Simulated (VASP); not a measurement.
# ZrGe2Pd3 (P4/mmm) in VASP: notebook

Runs on ZrGe2Pd3. Level: PBE. Tasks: relaxation of cell and atoms.

Program: VASP 6.6.1. These are calculated values, not measurements. Logs are shortened: lines on timing, memory, paths and dates and some standing lists are left out, and cuts for length are marked.

### 1 The cell of the first run

The structure is tetragonal, space group P4/mmm (No. 123). Conventional cell: a = 3.170 Å, b = 3.170 Å, c = 9.500 Å, α = 90.00°, β = 90.00°, γ = 90.00°. Zr (site symmetry 4/mmm) has 8 Pd at 2.76 Å and 4 Zr at 3.17 Å and 2 Ge at 3.23 Å within 3.6 Å. Ge (site symmetry 4mm) has 8 Pd at 2.71 to 2.76 Å and 5 Ge at 3.04 to 3.17 Å and 1 Zr at 3.23 Å within 3.6 Å. Within 3.6 Å of Pd (site symmetry 4/mmm) lie 8 Ge at 2.71 Å and 6 Pd at 3.13 to 3.17 Å. Pd (site symmetry 4mm) has 4 Ge at 2.76 Å and 4 Zr at 2.76 Å and 6 Pd at 3.13 to 3.23 Å within 3.6 Å.

### 2 Relaxation of cell and atoms, PBE

Contents of INCAR:

```
SYSTEM = ZrGe2Pd3
ALGO = Normal ; EDIFF = 1E-6
EDIFFG = -0.08 ; ENCUT = 600
GGA = PE ; IBRION = 2
ISIF = 3 ; ISMEAR = 0
LASPH = .TRUE. ; LCHARG = .FALSE.
LREAL = .FALSE. ; LWAVE = .FALSE.
NELM = 80 ; NSW = 36
PREC = Accurate ; SIGMA = 0.2
```

Contents of KPOINTS:

```
k-points
0
G
  5 5 2
  0 0 0
```

Contents of POSCAR:

```
ZrGe2Pd3
1.0
    3.1700000000      0.0000000000      0.0000000000
    0.0000000000      3.1700000000      0.0000000000
    0.0000000000      0.0000000000      9.5000000000
Zr Ge Pd
1 2 3
Direct
    0.0000000000      0.0000000000      0.0000000000
    0.0000000000      0.0000000000      0.3400000000
    0.0000000000      0.0000000000      0.6600000000
    0.5000000000      0.5000000000      0.5000000000
    0.5000000000      0.5000000000      0.8300000000
    0.5000000000      0.5000000000      0.1700000000
```

Potentials or basis: VASP PAW PBE potentials, release 64 (Zr_sv, Ge_d, Pd).

Command:

```
cat potpaw_PBE.64/Zr_sv/POTCAR potpaw_PBE.64/Ge_d/POTCAR potpaw_PBE.64/Pd/POTCAR > POTCAR
mpirun -np 1 vasp_std > vasp.out
```

OUTCAR:

```text
SYSTEM = ZrGe2Pd3
   EDIFF = 1E-6
   EDIFFG = -0.08
   ENCUT = 600
   GGA = PE
   IBRION = 2
   ISIF = 3
   ISMEAR = 0
   LASPH = .TRUE.
   LREAL = .FALSE.
   NELM = 80
   NSW = 36
   PREC = Accurate

 ion  position               nearest neighbor table
   1  0.000  0.000  0.000-   5 2.76   6 2.76   5 2.76   6 2.76   5 2.76   6 2.76   5 2.76   6 2.76
                             2 3.23   3 3.23
   2  0.000  0.000  0.340-   4 2.71   4 2.71   4 2.71   4 2.71   6 2.76   6 2.76   6 2.76   6 2.76
                             1 3.23
   3  0.000  0.000  0.660-   4 2.71   4 2.71   4 2.71   4 2.71   5 2.76   5 2.76   5 2.76   5 2.76
                             1 3.23
   4  0.500  0.500  0.500-   2 2.71   3 2.71   2 2.71   3 2.71   2 2.71   3 2.71   2 2.71   3 2.71
                             5 3.13   6 3.13
   5  0.500  0.500  0.830-   1 2.76   3 2.76   1 2.76   3 2.76   1 2.76   3 2.76   1 2.76   3 2.76
                             4 3.13   6 3.23
   6  0.500  0.500  0.170-   1 2.76   2 2.76   1 2.76   2 2.76   1 2.76   2 2.76   1 2.76   2 2.76
                             4 3.13   5 3.23

  LATTYP: Found a simple tetragonal cell.
 ALAT       =     3.1700000000
 C/A-ratio  =     2.9968454259

  Lattice vectors:

 A1 = (   3.1700000000,   0.0000000000,   0.0000000000)
 A2 = (   0.0000000000,   3.1700000000,   0.0000000000)
 A3 = (   0.0000000000,   0.0000000000,   9.5000000000)

Analysis of symmetry for initial positions (statically):
=====================================================================
 Subroutine PRICEL returns:
 Original cell was already a primitive cell.

 Routine SETGRP: Setting up the symmetry group for a
 simple tetragonal supercell.

 Subroutine GETGRP returns: Found 16 space group operations
 (whereof 16 operations were pure point group operations)
 out of a pool of 16 trial point group operations.

The static configuration has the point symmetry D_4h.

Analysis of symmetry for dynamics (positions and initial velocities):
=====================================================================
 Subroutine PRICEL returns:
 Original cell was already a primitive cell.

 Routine SETGRP: Setting up the symmetry group for a
 simple tetragonal supercell.

 Subroutine GETGRP returns: Found 16 space group operations
 (whereof 16 operations were pure point group operations)
 out of a pool of 16 trial point group operations.

The dynamic configuration has the point symmetry D_4h.

 Subroutine INISYM returns: Found 16 space group operations
 (whereof 16 operations are pure point group operations),
 and found     1 'primitive' translations

----------------------------------------------------------------------------------------

[... 106 lines left out ...]
     AMIX     =   0.40;   BMIX     =  1.00
     AMIX_MAG =   1.60;   BMIX_MAG =  1.00
  volume/ion in A,a.u.               =      15.91       107.37
  Fermi-wavevector in a.u.,A,eV,Ry     =   1.476251  2.789709 29.651398  2.179316
  Thomas-Fermi vector in A             =   2.590800
   LORBIT       =      0    0 simple, 1 ext, 2 COOP (PROOUT), +10 PAW based schemes
   GGA     = PE    functional components
   LHFCALC =     F    Hartree Fock is set to
   AEXX    =    0.0000 exact exchange contribution
   IVDW    =     0    specifies the selected vdW correction
   LEPSILON=     F    determine dielectric tensor
   LRPA    =     F    only Hartree local field effects (RPA)
 conjugate gradient relaxation of ions
 non-spin polarized calculation
 Gauss-broadening in eV      SIGMA  =   0.20
  energy-cutoff  :      600.00
  volume of cell :       95.46
 maximum number of plane-waves:      3212
 NGX is ok and might be reduce to    28

--------------------------------------- Ionic step        1  -------------------------------------------

 number of electron      69.9999995 magnetization

 Free energy of the ion-electron system (eV)
  ---------------------------------------------------
  ext. energy  EPLUGINS =         0.00000000
  ---------------------------------------------------
  free energy    TOTEN  =       -35.48085400 eV

  energy without entropy =      -35.43875445  energy(sigma->0) =      -35.45980422

------------------------ aborting loop because EDIFF is reached ----------------------------------------

  FORCE on cell =-STRESS in cart. coord.  units (eV):
  Direction    XX          YY          ZZ          XY          YZ          ZX
  --------------------------------------------------------------------------------------
  -------------------------------------------------------------------------------------
  Total        6.4204515      6.4204515      6.9916234      0.0000000      0.0000000     -0.0000000
  in kB      107.7541549    107.7541549    117.3401075      0.0000000      0.0000000     -0.0000000
  external PRESSURE =     110.9494724 kB  Pullay stress =       0.0000000 kB
[... 101 lines left out ...]
  FREE ENERGIE OF THE ION-ELECTRON SYSTEM (eV)
  ---------------------------------------------------
  free  energy   TOTEN  =       -35.7265820324 eV

  energy  without entropy=      -35.6815489959  energy(sigma->0) =      -35.70406551

 E-fermi :  10.0755     XC(G=0): -12.4941

 val. band max:       10.0600896807   @ k =   0.0000   0.0000   0.5000
 cond. band min:      10.0855072162   @ k =   0.4000   0.2000   0.0000
 fundamental gap:      0.0254175355
 Fermi energy:        10.0754682246

 k-point     1 :       0.0000    0.0000    0.0000
  band No.  band energies     occupation
      1     -39.0643      2.00000
      2     -17.1661      2.00000
      3     -16.6970      2.00000
      4     -16.6970      2.00000
      5     -15.0094      2.00000
      6     -15.0080      2.00000
[... 529 lines left out ...]
     41      13.4545      0.00000
     42      14.0848      0.00000

[... ionic steps 4 to 12 ...]

--------------------------------------- Ionic step       13  -------------------------------------------

 number of electron      69.9999986 magnetization

------------------------ aborting loop because EDIFF is reached ----------------------------------------
[... 75 lines left out ...]
--------------------------------------- Ionic step       15  -------------------------------------------

 number of electron      69.9999984 magnetization

 Free energy of the ion-electron system (eV)
  ---------------------------------------------------
  ext. energy  EPLUGINS =         0.00000000
  ---------------------------------------------------
  free energy    TOTEN  =       -35.83673377 eV

  energy without entropy =      -35.76269114  energy(sigma->0) =      -35.79971246

 E-fermi :   9.3731     XC(G=0): -12.2973

 val. band max:        9.3572863118   @ k =   0.2000   0.2000   0.0000
 cond. band min:       9.4127795785   @ k =   0.4000   0.0000   0.5000
 fundamental gap:      0.0554932666
 Fermi energy:         9.3731022041

 k-point     1 :       0.0000    0.0000    0.0000
  band No.  band energies     occupation
      1     -39.6820      2.00000
      2     -17.7672      2.00000
      3     -17.3631      2.00000
      4     -17.3631      2.00000
      5     -15.4356      2.00000
      6     -15.4340      2.00000
[... 562 lines left out ...]
  FREE ENERGIE OF THE ION-ELECTRON SYSTEM (eV)
  ---------------------------------------------------
  free  energy   TOTEN  =       -35.8367337696 eV

  energy  without entropy=      -35.7626911404  energy(sigma->0) =      -35.79971246

 reached required accuracy - stopping structural energy minimisation
```

OSZICAR:

```text
N       E                     dE             d eps       ncg     rms          rms(c)
DAV:   1     0.813723480072E+03    0.81372E+03   -0.36910E+04  1316   0.410E+03
DAV:   2     0.920729549382E+02   -0.72165E+03   -0.70139E+03  1032   0.940E+02
DAV:   3    -0.278145859709E+02   -0.11989E+03   -0.11624E+03  1136   0.222E+02
DAV:   4    -0.365359266523E+02   -0.87213E+01   -0.86198E+01  1556   0.615E+01
[... 168 lines left out ...]
DAV:   5    -0.358367900183E+02    0.45643E-03   -0.16051E-03  1456   0.187E-01    0.836E-02
DAV:   6    -0.358367640653E+02    0.25953E-04   -0.52921E-04  1274   0.178E-01    0.546E-02
DAV:   7    -0.358367357940E+02    0.28271E-04   -0.17677E-04  1222   0.108E-01    0.175E-02
DAV:   8    -0.358367338271E+02    0.19669E-05   -0.12698E-05  1326   0.262E-02    0.698E-03
DAV:   9    -0.358367337696E+02    0.57482E-07   -0.21024E-06   636   0.123E-02
  15 F= -.35836734E+02 E0= -.35799712E+02  d E =-.519702E-02
```

CONTCAR:

```text
ZrGe2Pd3
   1.00000000000000
     3.1277004541847200    0.0000000000000000   -0.0000000000000000
     0.0000000000000000    3.1277004541847200    0.0000000000000000
     0.0000000000000000   -0.0000000000000000   10.2918094326595249
  Zr              Ge              Pd
     1     2     3
Direct
     0.0000000000000000    0.0000000000000000    1.0000000000000000
     0.0000000000000000    0.0000000000000000    0.3398966651793685
     0.0000000000000000    1.0000000000000000    0.6601033348206315
     0.5000000000000000    0.5000000000000000    0.5000000000000000
     0.5000000000000000    0.5000000000000000    0.8100209598719693
     0.5000000000000000    0.5000000000000000    0.1899790401280307

  0.00000000E+00  0.00000000E+00  0.00000000E+00
  0.00000000E+00  0.00000000E+00  0.00000000E+00
  0.00000000E+00  0.00000000E+00  0.00000000E+00
  0.00000000E+00  0.00000000E+00  0.00000000E+00
  0.00000000E+00  0.00000000E+00  0.00000000E+00
  0.00000000E+00  0.00000000E+00  0.00000000E+00
```

Run time: 7.7 min. Hardware: 1 thread of Intel Xeon 6975P-C (Granite Rapids), shared host; peak memory 0.28 GiB.

What came out:

- Free energy: -35.8367 eV
- Relaxed volume: 16.78 Å³/atom
- Relaxed cell: a = 3.128 Å, b = 3.128 Å, c = 10.292 Å, α = 90.00°, β = 90.00°, γ = 90.00°
- Space group after relaxing (to 0.1 Å): P4/mmm (No. 123)
- Energy gained by relaxing: 59.3 meV/atom
- Ionic steps: 15
- Pressure after relaxing: -0.6 GPa
- Largest force after relaxing: 0.064 eV/Å
- Band gap on the k mesh: zero (bands 35 and 36 overlap by 0.87 eV)

Forces on the atoms (eV/Å):
```
Zr   0.000  0.000  0.000
Ge   0.000  0.000 -0.026
Ge   0.000  0.000  0.026
Pd   0.000  0.000  0.000
Pd   0.000  0.000  0.064
Pd   0.000  0.000 -0.064
```

The path:
```tsv
step	energy change (eV)	largest force (eV/Å)	pressure (GPa)	volume (Å³)
1	0.0000	0.8563	11.09	95.46
2	0.0433	0.0980	-9.38	111.51
3	-0.2457	0.3313	-0.48	102.66
4	-0.2458	0.3399	-0.28	102.51
5	-0.2578	0.3023	-0.27	102.27
6	-0.2890	0.1989	0.05	101.54
7	-0.3291	0.0677	0.88	100.06
8	-0.1382	0.9555	5.37	97.02
9	-0.3315	0.0941	1.00	99.83
10	-0.3419	0.1007	-0.25	100.63
11	-0.3428	0.1067	-0.68	100.92
12	-0.3487	0.1238	-0.24	100.54
13	-0.3507	0.1458	0.12	100.19
14	-0.3530	0.1235	-0.06	100.32
15	-0.3559	0.0640	-0.56	100.68
```

Final structure:
```xyz
6
Lattice="3.1277 0.0000 0.0000 0.0000 3.1277 0.0000 0.0000 0.0000 10.2918" Properties=species:S:1:pos:R:3 pbc="T T T"
Zr    0.0000    0.0000   10.2918
Ge    0.0000    0.0000    3.4982
Ge    0.0000    3.1277    6.7937
Pd    1.5638    1.5638    5.1459
Pd    1.5638    1.5638    8.3366
Pd    1.5638    1.5638    1.9552
```

Caveat: the k points lie up to 0.40 Å⁻¹ apart in the final cell, too coarse for converged energies and pressures of a metal; the relaxation stopped at a loose force limit of 0.08 eV/Å, so its end isn't a converged minimum.

### 3 Relaxation of cell and atoms, PBE

This run uses another cell than the first one, of 17.55 Å³/atom.

Contents of INCAR:

```
PREC     = Accurate       # precision mode
ENCUT    = 600            # plane-wave cutoff, eV
EDIFF    = 1E-6           # SCF threshold, eV
ISMEAR   = 0              # smearing method
SIGMA    = 0.2            # smearing width, eV
LREAL    = False          # projectors in reciprocal space
LASPH    = True           # aspherical terms in the spheres
NELM     = 60             # most SCF steps
ALGO     = Normal         # electronic algorithm
ISIF     = 3              # what is computed and relaxed
LWAVE    = False          # write WAVECAR
LCHARG   = False          # write CHGCAR
GGA      = PE             # functional
IBRION   = 2              # ionic algorithm
NSW      = 36             # ionic steps
EDIFFG   = -0.08          # ionic threshold
```

Contents of KPOINTS:

```
regular mesh
0
Gamma
  4 4 3
```

Contents of POSCAR:

```
ZrGe2Pd3
1.0
    4.3968291400      0.0000000000      0.0000000000
    0.0000000000      4.3968291400      0.0000000000
    0.0000000000      0.0000000000      5.4468240000
Zr Ge Pd
1 2 3
Direct
    0.5000000000      0.5000000000      0.5000000000
    0.0000000000      0.0000000000      0.0000000000
    0.0000000000      0.0000000000      0.5000000000
    0.5000000000      0.5000000000      0.0000000000
    0.0000000000      0.5000000000      0.0000000000
    0.5000000000      0.0000000000      0.0000000000
```

Potentials or basis: VASP PAW PBE potentials, release 64 (Zr_sv, Ge_d, Pd).

Command:

```
cat potpaw_PBE.64/Zr_sv/POTCAR potpaw_PBE.64/Ge_d/POTCAR potpaw_PBE.64/Pd/POTCAR > POTCAR
mpirun -np 1 vasp_std > vasp.out
```

It took 5.7 min on 1 thread of Intel Xeon 6975P-C (Granite Rapids), shared host; peak memory 0.29 GiB.

The run converged. Its results:

- Free energy: -31.5739 eV
- Relaxed volume: 21.03 Å³/atom
- Relaxed cell: a = 5.021 Å, b = 5.021 Å, c = 5.004 Å, α = 90.00°, β = 90.00°, γ = 90.00°
- Space group after relaxing (to 0.1 Å): P4/mmm (No. 123)
- Energy gained by relaxing: 803.9 meV/atom
- Ionic steps: 10
- Pressure after relaxing: 0.1 GPa
- Band gap on the k mesh: zero (bands 35 and 36 overlap by 1.19 eV)

Stress tensor (GPa, compression positive):
```
0.02 0.00 0.00
0.00 0.02 0.00
0.00 0.00 0.13
```

The path:
```tsv
step	energy change (eV)	largest force (eV/Å)	pressure (GPa)	volume (Å³)
1	0.0000	0.0000	44.06	105.30
2	-0.3050	0.0000	-13.78	191.78
3	-4.3749	0.0000	-5.81	137.80
4	-4.4102	0.0000	-4.38	135.58
5	-4.4193	0.0000	-3.23	133.87
6	-4.7746	0.0000	-0.74	127.62
7	-4.8178	0.0000	0.89	125.19
8	-4.8180	0.0000	1.02	124.99
9	-4.8217	0.0000	-0.53	126.86
10	-4.8236	0.0000	0.06	126.16
```

Final structure:
```xyz
6
Lattice="5.0214 0.0000 0.0000 0.0000 5.0214 0.0000 0.0000 0.0000 5.0036" Properties=species:S:1:pos:R:3 pbc="T T T"
Zr    2.5107    2.5107    2.5018
Ge    0.0000    0.0000    0.0000
Ge    0.0000    0.0000    2.5018
Pd    2.5107    2.5107    0.0000
Pd    0.0000    2.5107    0.0000
Pd    2.5107    0.0000    5.0036
```

Levels at points of the mesh, in eV from the Fermi level:
```csv
k point,band 32,band 33,band 34,band 35,band 36,band 37,band 38,band 39
"(0.00, 0.00, 0.00)",-1.22,-1.22,-0.86,0.35,0.63,0.95,2.00,2.00
"(0.50, 0.00, 0.00)",-1.42,-1.21,-1.14,0.55,0.60,1.00,1.08,1.83
"(0.50, 0.50, 0.00)",-2.09,-1.57,-1.57,-0.86,1.05,1.06,1.21,1.51
```

Caveat: the k points lie up to 0.42 Å⁻¹ apart in the final cell, too coarse for converged energies and pressures of a metal; the volume moved by over 15 % at a fixed basis, so the end points are rough.

The gap in the log of VASP goes by the Fermi energy; the results here count the filled bands.